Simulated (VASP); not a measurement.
## Ge2Sb: single point with PBE

Ge2Sb:

```
Ge Sb
1.0
     3.97153    0.00000    0.00000
    -1.98577    3.43945    0.00000
     0.00000    0.00000    5.04933
Ge Sb
2 1
Direct
  0.66667 0.33333 0.64411
  0.33333 0.66667 0.35589
  0.00000 0.00000 0.00000
```

The cell was generated, and may not be a known phase.

* Program: VASP 6.6.1
* Task: single point
* Functional: PBE
* Potentials or basis: VASP PAW PBE potentials, release 64 (Ge_d, Sb)
* Cutoff: 520 eV
* k mesh: 6 × 6 × 4
* Occupations: gaussian, width 0.1 eV
* Spin: no spin polarisation
* Dipole correction: no
* Further INCAR settings: ALGO = Normal; EDIFF = 1e-06; NBANDS = 24

```yaml
Pressure: -0.2 GPa
Largest_force: 0.011 eV/Å
Band_gap_on_the_k_mesh: zero (an odd number of electrons rules out a gap without spin polarisation)
```

Forces on the atoms (eV/Å):
```
Ge   0.000  0.000 -0.011
Ge   0.000  0.000  0.011
Sb   0.000  0.000  0.000
```

Stress tensor (GPa, compression positive):
```
-0.23  0.00  0.00
 0.00 -0.23  0.00
 0.00  0.00 -0.11
```

Levels at points of the mesh, in eV from the Fermi level:
```
           k point  band 14  band 15  band 16  band 17  band 18  band 19
(0.00, 0.00, 0.00)     0.00     0.00     0.12     0.12     1.14     1.97
(0.50, 0.00, 0.00)    -3.11    -2.77    -2.53    -2.37     2.64     2.64
(0.00, 0.00, 0.50)    -0.78    -0.25    -0.25     1.75     1.75     2.43
(0.50, 0.00, 0.50)    -5.62    -1.26    -1.21    -0.85    -0.29     3.94
```

Run time: 22 s on 1 thread of Intel(R) Xeon(R) Platinum 8488C (Sapphire Rapids), with other jobs on the host, peak memory 0.19 GiB.

Caveat: spin-orbit coupling is left out, which moves the levels of the heavy elements; an odd number of electrons without spin polarisation forces a metal; a magnetic or distorted state may lie lower.
